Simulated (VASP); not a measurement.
# AlAs (gw) (Imm2) in VASP: single point with PBEsol

Aim: the single point of AlAs (gw) with PBEsol.

All numbers are computed with VASP 6.6.1; they aren't measurements. Logs are shortened: lines on timing, memory, paths and dates and some standing lists are left out, and cuts for length are marked.

**1. The cell of the first run**

The structure is orthorhombic, space group Imm2 (No. 44). Conventional cell: a = 4.012 Å, b = 4.053 Å, c = 5.646 Å, α = 90.00°, β = 90.00°, γ = 90.00°. Al (site symmetry mm2) has 4 As at 2.46 Å within 3.2 Å. Within 3.2 Å of As (site symmetry mm2) lie 4 Al at 2.46 Å.

**2. Single point, PBEsol**

INCAR reads:

```
ALGO = Normal
EDIFF = 1E-6
ENCUT = 500
GGA = PS
GGA_COMPAT = False
ISIF = 2
ISMEAR = 0
LASPH = True
LCHARG = True
LELF = True
LREAL = False
LVHAR = True
LWAVE = False
NBANDS = 11
NELM = 120
PREC = Accurate
SIGMA = 0.01
```

KPOINTS reads:

```
k-points
0
Gamma
  4 4 4
```

POSCAR reads:

```
AlAs
1.0
    0.0144565403      2.8511141326      2.8230804103
    2.8511141326      0.0144565403      2.8230804103
    2.8655706729      2.8655706729      0.0000000000
Al As
1 1
Direct
    0.0007756192      0.0007756192     -0.0007756192
    0.2492243808      0.2492243808      0.2507756192
```

Potentials or basis: VASP PAW PBE potentials, release 64 (Al, As).

Started as:

```console
cat potpaw_PBE.64/Al/POTCAR potpaw_PBE.64/As/POTCAR > POTCAR
mpirun -np 1 vasp_std > vasp.out
```

OUTCAR:

```text
EDIFF = 1E-6
   ENCUT = 500
   GGA = PS
   ISIF = 2
   ISMEAR = 0
   LASPH = True
   LREAL = False
   NELM = 120
   PREC = Accurate

 ion  position               nearest neighbor table
   1  0.001  0.001  0.999-   2 2.46   2 2.46   2 2.46   2 2.46
   2  0.249  0.249  0.251-   1 2.46   1 2.46   1 2.46   1 2.46

  LATTYP: Found a body centered orthorhombic cell.
 ALAT       =     4.0116396388
 B/A-ratio  =     1.0101926580
 C/A-ratio  =     1.4074446682

  Lattice vectors:

 A1 = (   2.8511141326,   0.0144565403,  -2.8230804103)
 A2 = (  -2.8511141326,  -0.0144565403,  -2.8230804103)
 A3 = (   0.0144565403,   2.8511141326,   2.8230804103)

Analysis of symmetry for initial positions (statically):
=====================================================================
 Subroutine PRICEL returns:
 Original cell was already a primitive cell.

 Routine SETGRP: Setting up the symmetry group for a
 body centered orthorhombic supercell.

 Subroutine GETGRP returns: Found  4 space group operations
 (whereof  4 operations were pure point group operations)
 out of a pool of  8 trial point group operations.

The static configuration has the point symmetry C_2v.

Analysis of symmetry for dynamics (positions and initial velocities):
=====================================================================
 Subroutine PRICEL returns:
 Original cell was already a primitive cell.

 Routine SETGRP: Setting up the symmetry group for a
 body centered orthorhombic supercell.

 Subroutine GETGRP returns: Found  4 space group operations
 (whereof  4 operations were pure point group operations)
 out of a pool of  8 trial point group operations.

The dynamic configuration has the point symmetry C_2v.

 Subroutine INISYM returns: Found  4 space group operations
 (whereof  4 operations are pure point group operations),
 and found     1 'primitive' translations

----------------------------------------------------------------------------------------

                                     Primitive cell

  volume of cell :      45.8956

  direct lattice vectors                    reciprocal lattice vectors
     0.014456540  2.851114133  2.823080410    -0.176263784  0.176263784  0.177111498
     2.851114133  0.014456540  2.823080410     0.176263784 -0.176263784  0.177111498
     2.865570673  2.865570673  0.000000000     0.174485314  0.174485314 -0.177111498

  length of vectors
     4.012336450  4.012336450  4.052528910     0.305788040  0.305788040  0.303741226

  position of ions in fractional coordinates (direct lattice)
     0.000775619  0.000775619  0.999224381
     0.249224381  0.249224381  0.250775619

  ion indices of the primitive-cell ions
   primitive index   ion index
                 1           1
                 2           2

----------------------------------------------------------------------------------------

 KPOINTS: k-points

Automatic generation of k-mesh.
 Grid dimensions read from file:
 generate k-points for:    4    4    4

 Generating k-lattice:

  Cartesian coordinates                     Fractional coordinates (reciprocal lattice)
    -0.044065946  0.044065946  0.044277874     0.250000000 -0.000000000  0.000000000
     0.044065946 -0.044065946  0.044277874    -0.000000000  0.250000000  0.000000000
     0.043621329  0.043621329 -0.044277874     0.000000000  0.000000000  0.250000000

  Length of vectors
     0.076447010  0.076447010  0.075935307

  Shift w.r.t. Gamma in fractional coordinates (k-lattice)
     0.000000000  0.000000000  0.000000000

 Subroutine IBZKPT returns following result:
 ===========================================

 Found     18 irreducible k-points:

 Following reciprocal coordinates:
            Coordinates               Weight
  0.000000  0.000000  0.000000      1.000000
  0.250000 -0.000000  0.000000      4.000000
  0.500000 -0.000000  0.000000      2.000000
  0.250000  0.250000  0.000000      2.000000
  0.500000  0.250000  0.000000      4.000000
 -0.250000  0.250000  0.000000      2.000000
[... 10 lines left out ...]
  0.250000  0.250000  0.500000      2.000000
 -0.250000  0.250000  0.500000      2.000000
   k-points           NKPTS =     18   k-points in BZ     NKDIM =     18   number of bands    NBANDS=     11
   number of dos      NEDOS =    301   number of ions     NIONS =      2
   total plane-waves  NPLWV =  27000
   dimension x,y,z NGX =    30 NGY =   30 NGZ =   30
   dimension x,y,z NGXF=    60 NGYF=   60 NGZF=   60
   ions per type =               1   1
   NGX,Y,Z   is equivalent  to a cutoff of  12.43, 12.43, 12.31 a.u.
   NGXF,Y,Z  is equivalent  to a cutoff of  24.86, 24.86, 24.61 a.u.
 SYSTEM =  unknown system
   PREC   = accura    normal or accurate (medium, high low for compatibility)
   ISTART =      0    job   : 0-new  1-cont  2-samecut
   ICHARG =      2    charge: 1-file 2-atom 10-const
   ISPIN  =      1    spin polarized calculation?
   LNONCOLLINEAR =      F non collinear calculations
   LSORBIT =      F    spin-orbit coupling
   LASPH  =      T    aspherical Exc in radial PAW
   ENCUT  =  500.0 eV  36.75 Ry    6.06 a.u.   7.32  7.32  7.39*2*pi/ulx,y,z
   NELM   =    120;   NELMIN=  2; NELMDL= -5     # of ELM steps
   EDIFF  = 0.1E-05   stopping-criterion for ELM
   LREAL  =      F    real-space projection
   EDIFFG = 0.1E-04   stopping-criterion for IOM
   NSW    =      0    number of steps for IOM
   IBRION =     -1    ionic relax: 0-MD 1-quasi-New 2-CG
   NFREE  =      0    steps in history (QN), initial steepest desc. (CG)
   ISIF   =      2    stress and relaxation
   ISYM   =      2    0-nonsym 1-usesym 2-fastsym
   POTIM  = 0.5000    time-step for ionic-motion
   TEBEG  =    0.0;   TEEND  =   0.0 temperature during run
   PSTRESS=    0.0 pullay stress
   NELECT =       8.0000    total number of electrons
   NUPDOWN=      -1.0000    fix difference up-down
   EMIN   =  10.00;   EMAX   =-10.00  energy-range for DOS
   EFERMI =   0.00;   METHOD = LEGACY
   ISMEAR =     0;   SIGMA  =   0.01  broadening in eV -4-tet -1-fermi 0-gaus
   EFERMI_NEDOS =   21; number of points for ismear=-14 and -15
   IALGO  =     38    algorithm
   IMIX   =      4    mixing-type and parameters
     AMIX     =   0.40;   BMIX     =  1.00
     AMIX_MAG =   1.60;   BMIX_MAG =  1.00
  volume/ion in A,a.u.               =      22.95       154.86
  Fermi-wavevector in a.u.,A,eV,Ry     =   0.914494  1.728144 11.378553  0.836300
  Thomas-Fermi vector in A             =   2.039128
   LORBIT       =      0    0 simple, 1 ext, 2 COOP (PROOUT), +10 PAW based schemes
   GGA     = PS    functional components
   LHFCALC =     F    Hartree Fock is set to
   AEXX    =    0.0000 exact exchange contribution
   IVDW    =     0    specifies the selected vdW correction
   LEPSILON=     F    determine dielectric tensor
   LRPA    =     F    only Hartree local field effects (RPA)
 non-spin polarized calculation
 Gauss-broadening in eV      SIGMA  =   0.01
  energy-cutoff  :      500.00
  volume of cell :       45.90
 maximum number of plane-waves:      1195
 NGX is ok and might be reduce to    30
   NGX = 15   NGY = 15   NGZ = 15

 number of electron       7.9999999 magnetization

 Free energy of the ion-electron system (eV)
  ---------------------------------------------------
  ext. energy  EPLUGINS =         0.00000000
  ---------------------------------------------------
  free energy    TOTEN  =        -9.94347705 eV

  energy without entropy =       -9.94347705  energy(sigma->0) =       -9.94347705

 E-fermi :   3.8739     XC(G=0):  -9.1327

 val. band max:        3.7742390366   @ k =   0.0000   0.0000   0.0000
 cond. band min:       5.0141649236   @ k =   0.5000   0.5000   0.0000
 fundamental gap:      1.2399258871
 Fermi energy:         3.8739464612

 k-point     1 :       0.0000    0.0000    0.0000
  band No.  band energies     occupation
      1      -8.0783      2.00000
      2       3.6862      2.00000
      3       3.7699      2.00000
      4       3.7742      2.00000
      5       5.6144      0.00000
      6       7.9047      0.00000
      7       7.9484      0.00000
      8       8.0171      0.00000
      9      12.3642      0.00000
     10      12.5941      0.00000
     11      12.7699      0.00000

 k-point     2 :       0.2500   -0.0000    0.0000
  band No.  band energies     occupation
      1      -7.5004      2.00000
      2       0.3671      2.00000
      3       3.1947      2.00000
      4       3.2944      2.00000
      5       6.1908      0.00000
      6       8.5137      0.00000
      7       8.6034      0.00000
      8      10.0663      0.00000
      9      11.8812      0.00000
     10      11.9935      0.00000
     11      12.8937      0.00000

 k-point     3 :       0.5000   -0.0000    0.0000
  band No.  band energies     occupation
      1      -6.6552      2.00000
      2      -1.8148      2.00000
      3       2.8422      2.00000
      4       2.9517      2.00000
      5       5.7105      0.00000
      6       8.2518      0.00000
      7       8.3728      0.00000
      8      11.2480      0.00000
      9      14.7258      0.00000
     10      15.1634      0.00000
     11      15.2053      0.00000

 k-point     4 :       0.2500    0.2500    0.0000
  band No.  band energies     occupation
      1      -7.2996      2.00000
      2       0.5438      2.00000
      3       2.3133      2.00000
      4       2.4224      2.00000
      5       6.1859      0.00000
      6       7.3970      0.00000
      7      10.4611      0.00000
      8      10.5061      0.00000
      9      11.0889      0.00000
     10      13.6957      0.00000
     11      15.8064      0.00000
[... 155 lines left out ...]
 k-point    16 :       0.5000    0.0000    0.5000
  band No.  band energies     occupation
      1      -6.1364      2.00000
      2      -1.7000      2.00000
      3       1.5949      2.00000
      4       1.5952      2.00000
      5       5.0672      0.00000
      6       5.9650      0.00000
      7      13.8134      0.00000
      8      14.0029      0.00000
      9      15.2562      0.00000
     10      16.0910      0.00000
     11      16.2835      0.00000

 k-point    17 :       0.2500    0.2500    0.5000
  band No.  band energies     occupation
      1      -6.7688      2.00000
      2      -0.8005      2.00000
      3       0.8869      2.00000
      4       2.8449      2.00000
      5       7.0353      0.00000
      6       9.4332      0.00000
      7       9.5814      0.00000
      8      10.0048      0.00000
      9      11.3386      0.00000
     10      13.6501      0.00000
     11      16.0124      0.00000

 k-point    18 :      -0.2500    0.2500    0.5000
  band No.  band energies     occupation
      1      -6.1025      2.00000
      2      -1.3489      2.00000
      3       0.5564      2.00000
      4       0.9057      2.00000
      5       8.0134      0.00000
      6       9.3593      0.00000
      7       9.4068      0.00000
      8       9.7537      0.00000
      9      14.0674      0.00000
     10      15.7897      0.00000
     11      16.0694      0.00000

------------------------ aborting loop because EDIFF is reached ----------------------------------------

  FORCE on cell =-STRESS in cart. coord.  units (eV):
  Direction    XX          YY          ZZ          XY          YZ          ZX
  --------------------------------------------------------------------------------------
  -------------------------------------------------------------------------------------
  Total        0.0125303      0.0125303      0.1628717     -0.1487968      0.0000000      0.0000000
  in kB        0.4374207      0.4374207      5.6857125     -5.1943690      0.0000000      0.0000000
  external PRESSURE =       2.1868513 kB  Pullay stress =       0.0000000 kB

 VOLUME and BASIS-vectors are now :
 -----------------------------------------------------------------------------
  energy-cutoff  :      500.00
  volume of cell :       45.90
      direct lattice vectors                 reciprocal lattice vectors
     0.014456540  2.851114133  2.823080410    -0.176263784  0.176263784  0.177111498
     2.851114133  0.014456540  2.823080410     0.176263784 -0.176263784  0.177111498
     2.865570673  2.865570673  0.000000000     0.174485314  0.174485314 -0.177111498

 POSITION                                       TOTAL-FORCE (eV/Angst)
 -----------------------------------------------------------------------------------
      2.86557      2.86557      0.00438         0.000000      0.000000     -0.003258
      1.43279      1.43279      1.40716        -0.000000     -0.000000      0.003258
 -----------------------------------------------------------------------------------
    total drift:                                0.000000      0.000000     -0.000001

  FREE ENERGIE OF THE ION-ELECTRON SYSTEM (eV)
  ---------------------------------------------------
  free  energy   TOTEN  =        -9.9434770464 eV

  energy  without entropy=       -9.9434770464  energy(sigma->0) =       -9.94347705
```

It took 18 s on 1 thread of Intel Xeon 8259CL, shared host; peak memory 0.17 GiB.

What came out:

| Property | Result |
| --- | --- |
| Free energy | -9.9435 eV |
| Pressure | 0.2 GPa |
| Largest force | 0.003 eV/Å |
| Band gap on the k mesh | 1.24 eV, indirect (least direct gap 1.84 eV) |

Forces on the atoms (eV/Å):
```
Al   0.000  0.000 -0.003
As   0.000  0.000  0.003
```

Levels at points of the mesh, in eV from the valence-band top:
```
           k point  band 2  band 3  band 4  band 5  band 6  band 7
(0.00, 0.00, 0.00)   -0.09    0.00    0.00    1.84    4.13    4.17
(0.50, 0.00, 0.00)   -5.59   -0.93   -0.82    1.94    4.48    4.60
(0.50, 0.50, 0.00)   -5.41   -2.30   -2.19    1.24    2.11   10.11
(0.00, 0.00, 0.50)   -5.61   -0.85   -0.81    2.03    4.57    4.61
(0.50, 0.00, 0.50)   -5.47   -2.18   -2.18    1.29    2.19   10.04
```

Caveat: the k points lie up to 0.48 Å⁻¹ apart; the PAW data sets were made with another functional, which shifts forces and pressure a little.
